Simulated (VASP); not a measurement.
**CdTe: relaxation of the atoms with PBE**

Crystal: CdTe.

```
Cd Te
1.0
     0.01620    3.24860    3.24860
     3.24860    0.01620    3.24860
     3.24860    3.24860    0.01620
Cd Te
1 1
Direct
  0.00000 0.00000 0.00000
  0.25000 0.25000 0.25000
```

```yaml
Program: VASP 6.6.1
Task: relaxation of the atoms
Functional: PBE
Potentials_or_basis: VASP PAW PBE potentials, release 64 (Cd, Te)
Cutoff: 520 eV
k_mesh: 8 × 8 × 8
Occupations: gaussian, width 0.01 eV
Spin: no spin polarisation
Dipole_correction: no
Further_INCAR_settings: ALGO = Normal; EDIFF = 1e-06; IBRION = 2; EDIFFG = -0.0005; NSW = 80
```

```json
{
  "Energy gained by relaxing": "0.2 meV/atom",
  "Ionic steps": "11",
  "Pressure after relaxing": "2.7 GPa",
  "Band gap on the k mesh": "0.76 eV"
}
```

Stress tensor (GPa, compression positive):
```
 2.70 -0.09 -0.09
-0.09  2.70 -0.09
-0.09 -0.09  2.70
```

Step by step:
| step | energy change (eV) | largest force (eV/Å) | pressure (GPa) |
| --- | --- | --- | --- |
| 1 | 0.0000 | 0.0569 | 2.71 |
| 2 | -0.0002 | 0.0315 | 2.70 |
| 3 | -0.0004 | 0.0005 | 2.70 |
| 4 | -0.0004 | 0.0013 | 2.70 |
| 5 | -0.0004 | 0.0009 | 2.70 |
| 6 | -0.0004 | 0.0007 | 2.70 |
| 7 | -0.0004 | 0.0009 | 2.70 |
| 8 | -0.0004 | 0.0009 | 2.70 |
| 9 | -0.0004 | 0.0008 | 2.70 |
| 10 | -0.0004 | 0.0007 | 2.70 |
| 11 | -0.0004 | 0.0005 | 2.70 |

Final structure:
```
Cd Te
1.0
     0.01620    3.24860    3.24860
     3.24860    0.01620    3.24860
     3.24860    3.24860    0.01620
Cd Te
1 1
Cartesian
  0.0035 0.0035 0.0035
  1.6249 1.6249 1.6249
```

Levels at points of the mesh, in eV from the valence-band top:
```
           k point  band 6  band 7  band 8  band 9  band 10  band 11  band 12  band 13
(0.00, 0.00, 0.00)   -8.04   -0.04    0.00    0.00     0.76     4.55     4.61     4.61
(0.50, 0.00, 0.00)   -7.68   -4.43   -0.81   -0.78     1.79     5.16     5.17     7.07
(0.50, 0.50, 0.00)   -7.55   -4.32   -1.90   -1.86     2.58     2.67     8.82     9.11
(0.50, 0.50, 0.50)   -7.70   -4.46   -0.77   -0.77     1.86     5.21     5.21     7.08
```

It took 2.5 min on 1 thread of Intel Xeon 8259CL, on a shared host, peak memory 0.25 GiB.

Caveat: spin-orbit coupling is left out, which moves the levels of the heavy elements.
